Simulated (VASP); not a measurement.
# Sn3S5 (P-43m) in VASP: single point with PBE

Aim: the single point of Sn3S5 with PBE.

Program: VASP 6.6.1. These are calculated values, not measurements. Logs are shortened: lines on timing, memory, paths and dates and some standing lists are left out, and cuts for length are marked.

**1. The cell of the first run**

Symmetry: P-43m, No. 215, cubic system. Conventional cell: a = 6.273 Å, b = 6.273 Å, c = 6.273 Å, α = 90.00°, β = 90.00°, γ = 90.00°. Sn (site symmetry -42m) has 4 S at 2.82 Å within 3.7 Å. Within 3.2 Å of S (site symmetry 3m) lie 1 S at 2.44 Å and 3 Sn at 2.82 Å. S (site symmetry -43m) has 4 S at 2.44 Å within 3.2 Å.

The cell was generated, and may not be a known phase.

**2. Single point, PBE**

INCAR reads:

```
SYSTEM = Sn3S5
  ALGO = Normal
  EDIFF = 1E-6
  ENCUT = 500
  GGA = PE
  GGA_COMPAT = .FALSE.
  ISIF = 2
  ISMEAR = 0
  LASPH = .TRUE.
  LCHARG = .FALSE.
  LREAL = .FALSE.
  LWAVE = .FALSE.
  NBANDS = 46
  NELM = 120
  PREC = Accurate
  SIGMA = 0.2
```

KPOINTS reads:

```
k-points
0
G
  3 3 3
  0 0 0
```

POSCAR reads:

```
Sn3S5
1.0
    6.2725329399      0.0000000000      0.0000000000
    0.0000000000      6.2725329399      0.0000000000
    0.0000000000      0.0000000000      6.2725329399
Sn S
3 5
Direct
    0.0000000000      0.5000000000      0.5000000000
    0.5000000000      0.0000000000      0.5000000000
    0.5000000000      0.5000000000      0.0000000000
    0.7758236153      0.7758236153      0.7758236153
    0.2241763847      0.2241763847      0.7758236153
    0.2241763847      0.7758236153      0.2241763847
    0.7758236153      0.2241763847      0.2241763847
    0.0000000000      0.0000000000      0.0000000000
```

Potentials or basis: VASP PAW PBE potentials, release 64 (Sn_d, S).

Launch:

```sh
$ cat potpaw_PBE.64/Sn_d/POTCAR potpaw_PBE.64/S/POTCAR > POTCAR
$ mpirun -np 1 vasp_std > vasp.out
```

OUTCAR:

```text
SYSTEM = Sn3S5
   EDIFF = 1E-6
   ENCUT = 500
   GGA = PE
   ISIF = 2
   ISMEAR = 0
   LASPH = .TRUE.
   LREAL = .FALSE.
   NELM = 120
   PREC = Accurate

 ion  position               nearest neighbor table
   1  0.000  0.500  0.500-   4 2.82   5 2.82   6 2.82   7 2.82
   2  0.500  0.000  0.500-   4 2.82   5 2.82   6 2.82   7 2.82
   3  0.500  0.500  0.000-   4 2.82   5 2.82   6 2.82   7 2.82
   4  0.776  0.776  0.776-   8 2.44   2 2.82   3 2.82   1 2.82
   5  0.224  0.224  0.776-   8 2.44   2 2.82   3 2.82   1 2.82
   6  0.224  0.776  0.224-   8 2.44   2 2.82   3 2.82   1 2.82
   7  0.776  0.224  0.224-   8 2.44   2 2.82   3 2.82   1 2.82
   8  0.000  0.000  0.000-   4 2.44   5 2.44   6 2.44   7 2.44

  LATTYP: Found a simple cubic cell.
 ALAT       =     6.2725329399

  Lattice vectors:

 A1 = (   6.2725329399,   0.0000000000,   0.0000000000)
 A2 = (   0.0000000000,   6.2725329399,   0.0000000000)
 A3 = (   0.0000000000,   0.0000000000,   6.2725329399)

Analysis of symmetry for initial positions (statically):
=====================================================================
 Subroutine PRICEL returns:
 Original cell was already a primitive cell.

 Routine SETGRP: Setting up the symmetry group for a
 simple cubic supercell.

 Subroutine GETGRP returns: Found 24 space group operations
 (whereof 24 operations were pure point group operations)
 out of a pool of 48 trial point group operations.

The static configuration has the point symmetry T_d .

Analysis of symmetry for dynamics (positions and initial velocities):
=====================================================================
 Subroutine PRICEL returns:
 Original cell was already a primitive cell.

 Routine SETGRP: Setting up the symmetry group for a
 simple cubic supercell.

 Subroutine GETGRP returns: Found 24 space group operations
 (whereof 24 operations were pure point group operations)
 out of a pool of 48 trial point group operations.

The dynamic configuration has the point symmetry T_d .

 Subroutine INISYM returns: Found 24 space group operations
 (whereof 24 operations are pure point group operations),
 and found     1 'primitive' translations

----------------------------------------------------------------------------------------

                                     Primitive cell

  volume of cell :     246.7907

  direct lattice vectors                    reciprocal lattice vectors
     6.272532940  0.000000000  0.000000000     0.159425229  0.000000000  0.000000000
     0.000000000  6.272532940  0.000000000     0.000000000  0.159425229  0.000000000
     0.000000000  0.000000000  6.272532940     0.000000000  0.000000000  0.159425229

  length of vectors
     6.272532940  6.272532940  6.272532940     0.159425229  0.159425229  0.159425229

  position of ions in fractional coordinates (direct lattice)
     0.000000000  0.500000000  0.500000000
     0.500000000  0.000000000  0.500000000
     0.500000000  0.500000000  0.000000000
     0.775823615  0.775823615  0.775823615
     0.224176385  0.224176385  0.775823615
     0.224176385  0.775823615  0.224176385
     0.775823615  0.224176385  0.224176385
     0.000000000  0.000000000  0.000000000

  ion indices of the primitive-cell ions
   primitive index   ion index
                 1           1
                 2           2
                 3           3
                 4           4
                 5           5
                 6           6
                 7           7
                 8           8

----------------------------------------------------------------------------------------

 KPOINTS: k-points

Automatic generation of k-mesh.
 Grid dimensions read from file:
 generate k-points for:    3    3    3

 Generating k-lattice:

  Cartesian coordinates                     Fractional coordinates (reciprocal lattice)
     0.053141743  0.000000000  0.000000000     0.333333333  0.000000000  0.000000000
     0.000000000  0.053141743  0.000000000     0.000000000  0.333333333  0.000000000
     0.000000000  0.000000000  0.053141743     0.000000000  0.000000000  0.333333333

  Length of vectors
     0.053141743  0.053141743  0.053141743

  Shift w.r.t. Gamma in fractional coordinates (k-lattice)
     0.000000000  0.000000000  0.000000000

 Subroutine IBZKPT returns following result:
 ===========================================

 Found      4 irreducible k-points:

 Following reciprocal coordinates:
            Coordinates               Weight
  0.000000  0.000000  0.000000      1.000000
  0.333333  0.000000  0.000000      6.000000
  0.333333  0.333333  0.000000     12.000000
  0.333333  0.333333  0.333333      8.000000
   k-points           NKPTS =      4   k-points in BZ     NKDIM =      4   number of bands    NBANDS=     46
   number of dos      NEDOS =    301   number of ions     NIONS =      8
   total plane-waves  NPLWV = 110592
   dimension x,y,z NGX =    48 NGY =   48 NGZ =   48
   dimension x,y,z NGXF=    96 NGYF=   96 NGZF=   96
   ions per type =               3   5
   NGX,Y,Z   is equivalent  to a cutoff of  12.72, 12.72, 12.72 a.u.
   NGXF,Y,Z  is equivalent  to a cutoff of  25.44, 25.44, 25.44 a.u.
 SYSTEM =  Sn3S5
   PREC   = accura    normal or accurate (medium, high low for compatibility)
   ISTART =      0    job   : 0-new  1-cont  2-samecut
   ICHARG =      2    charge: 1-file 2-atom 10-const
   ISPIN  =      1    spin polarized calculation?
   LNONCOLLINEAR =      F non collinear calculations
   LSORBIT =      F    spin-orbit coupling
   LASPH  =      T    aspherical Exc in radial PAW
   ENCUT  =  500.0 eV  36.75 Ry    6.06 a.u.  11.44 11.44 11.44*2*pi/ulx,y,z
   NELM   =    120;   NELMIN=  2; NELMDL= -5     # of ELM steps
   EDIFF  = 0.1E-05   stopping-criterion for ELM
   LREAL  =      F    real-space projection
   EDIFFG = 0.1E-04   stopping-criterion for IOM
   NSW    =      0    number of steps for IOM
   IBRION =     -1    ionic relax: 0-MD 1-quasi-New 2-CG
   NFREE  =      0    steps in history (QN), initial steepest desc. (CG)
   ISIF   =      2    stress and relaxation
   ISYM   =      2    0-nonsym 1-usesym 2-fastsym
   POTIM  = 0.5000    time-step for ionic-motion
   TEBEG  =    0.0;   TEEND  =   0.0 temperature during run
   PSTRESS=    0.0 pullay stress
   NELECT =      72.0000    total number of electrons
   NUPDOWN=      -1.0000    fix difference up-down
   EMIN   =  10.00;   EMAX   =-10.00  energy-range for DOS
   EFERMI =   0.00;   METHOD = LEGACY
   ISMEAR =     0;   SIGMA  =   0.20  broadening in eV -4-tet -1-fermi 0-gaus
   EFERMI_NEDOS =   21; number of points for ismear=-14 and -15
   IALGO  =     38    algorithm
   IMIX   =      4    mixing-type and parameters
     AMIX     =   0.40;   BMIX     =  1.00
     AMIX_MAG =   1.60;   BMIX_MAG =  1.00
  volume/ion in A,a.u.               =      30.85       208.18
  Fermi-wavevector in a.u.,A,eV,Ry     =   1.085782  2.051831 16.040221  1.178923
  Thomas-Fermi vector in A             =   2.221904
   LORBIT       =      0    0 simple, 1 ext, 2 COOP (PROOUT), +10 PAW based schemes
   GGA     = PE    functional components
   LHFCALC =     F    Hartree Fock is set to
   AEXX    =    0.0000 exact exchange contribution
   IVDW    =     0    specifies the selected vdW correction
   LEPSILON=     F    determine dielectric tensor
   LRPA    =     F    only Hartree local field effects (RPA)
 non-spin polarized calculation
 Gauss-broadening in eV      SIGMA  =   0.20
  energy-cutoff  :      500.00
  volume of cell :      246.79
 maximum number of plane-waves:      6311
 NGX is ok and might be reduce to    48

 number of electron      71.9999952 magnetization

 Free energy of the ion-electron system (eV)
  ---------------------------------------------------
  ext. energy  EPLUGINS =         0.00000000
  ---------------------------------------------------
  free energy    TOTEN  =       -30.96334581 eV

  energy without entropy =      -30.87920367  energy(sigma->0) =      -30.92127474

 E-fermi :   3.7984     XC(G=0):  -8.3268

 val. band max:        3.7234309691   @ k =   0.3333   0.3333   0.0000
 cond. band min:       4.1216181813   @ k =   0.3333   0.3333   0.0000
 fundamental gap:      0.3981872121
 Fermi energy:         3.7984314014

 k-point     1 :       0.0000    0.0000    0.0000
  band No.  band energies     occupation
      1     -17.9251      2.00000
      2     -17.9251      2.00000
      3     -17.9251      2.00000
      4     -17.9125      2.00000
      5     -17.9125      2.00000
      6     -17.9101      2.00000
[... 38 lines left out ...]
     45       8.3094      0.00000
     46       8.3178      0.00000

 k-point     2 :       0.3333    0.0000    0.0000
  band No.  band energies     occupation
      1     -17.9247      2.00000
      2     -17.9247      2.00000
      3     -17.9239      2.00000
      4     -17.9124      2.00000
      5     -17.9114      2.00000
      6     -17.9110      2.00000
[... 38 lines left out ...]
     45       7.5186      0.00000
     46       7.5188      0.00000

 k-point     3 :       0.3333    0.3333    0.0000
  band No.  band energies     occupation
      1     -17.9268      2.00000
      2     -17.9247      2.00000
      3     -17.9207      2.00000
      4     -17.9117      2.00000
      5     -17.9116      2.00000
      6     -17.9087      2.00000
[... 38 lines left out ...]
     45       6.8254      0.00000
     46       7.3881      0.00000

 k-point     4 :       0.3333    0.3333    0.3333
  band No.  band energies     occupation
      1     -17.9300      2.00000
      2     -17.9207      2.00000
      3     -17.9207      2.00000
      4     -17.9120      2.00000
      5     -17.9120      2.00000
      6     -17.9101      2.00000
[... 38 lines left out ...]
     45       6.9558      0.00000
     46       6.9575      0.00000

------------------------ aborting loop because EDIFF is reached ----------------------------------------

  FORCE on cell =-STRESS in cart. coord.  units (eV):
  Direction    XX          YY          ZZ          XY          YZ          ZX
  --------------------------------------------------------------------------------------
  -------------------------------------------------------------------------------------
  Total       -0.0042310     -0.0042310     -0.0042310      0.0000000      0.0000000      0.0000000
  in kB       -0.0274679     -0.0274679     -0.0274679      0.0000000      0.0000000      0.0000000
  external PRESSURE =      -0.0274679 kB  Pullay stress =       0.0000000 kB

 VOLUME and BASIS-vectors are now :
 -----------------------------------------------------------------------------
  energy-cutoff  :      500.00
  volume of cell :      246.79
      direct lattice vectors                 reciprocal lattice vectors
     6.272532940  0.000000000  0.000000000     0.159425229  0.000000000  0.000000000
     0.000000000  6.272532940  0.000000000     0.000000000  0.159425229  0.000000000
     0.000000000  0.000000000  6.272532940     0.000000000  0.000000000  0.159425229

 POSITION                                       TOTAL-FORCE (eV/Angst)
 -----------------------------------------------------------------------------------
      0.00000      3.13627      3.13627         0.000000      0.000000      0.000000
      3.13627      0.00000      3.13627         0.000000      0.000000      0.000000
      3.13627      3.13627      0.00000         0.000000      0.000000      0.000000
      4.86638      4.86638      4.86638        -0.042113     -0.042113     -0.042113
      1.40615      1.40615      4.86638         0.042113      0.042113     -0.042113
      1.40615      4.86638      1.40615         0.042113     -0.042113      0.042113
      4.86638      1.40615      1.40615        -0.042113      0.042113      0.042113
      0.00000      0.00000      0.00000        -0.000000      0.000000      0.000000
 -----------------------------------------------------------------------------------
    total drift:                                0.000000      0.000000     -0.000000

  FREE ENERGIE OF THE ION-ELECTRON SYSTEM (eV)
  ---------------------------------------------------
  free  energy   TOTEN  =       -30.9633458118 eV

  energy  without entropy=      -30.8792036654  energy(sigma->0) =      -30.92127474
```

It took 69 s on 1 thread of Intel Xeon 8481C, shared host; peak memory 0.31 GiB.

Results:

```yaml
Free_energy: -30.9633 eV
Pressure: 0.0 GPa
Largest_force: 0.073 eV/Å
Band_gap_on_the_k_mesh: zero (bands 36 and 37 overlap by 1.21 eV)
```

Forces in eV/Å, atoms in the order of the input:
```
Sn   0.000  0.000  0.000
Sn   0.000  0.000  0.000
Sn   0.000  0.000  0.000
S   -0.042 -0.042 -0.042
S    0.042  0.042 -0.042
S    0.042 -0.042  0.042
S   -0.042  0.042  0.042
S    0.000  0.000  0.000
```

Caveat: spin-orbit coupling is left out, which moves the levels of the heavy elements.

The gap in the log of VASP goes by the Fermi energy; the results here count the filled bands.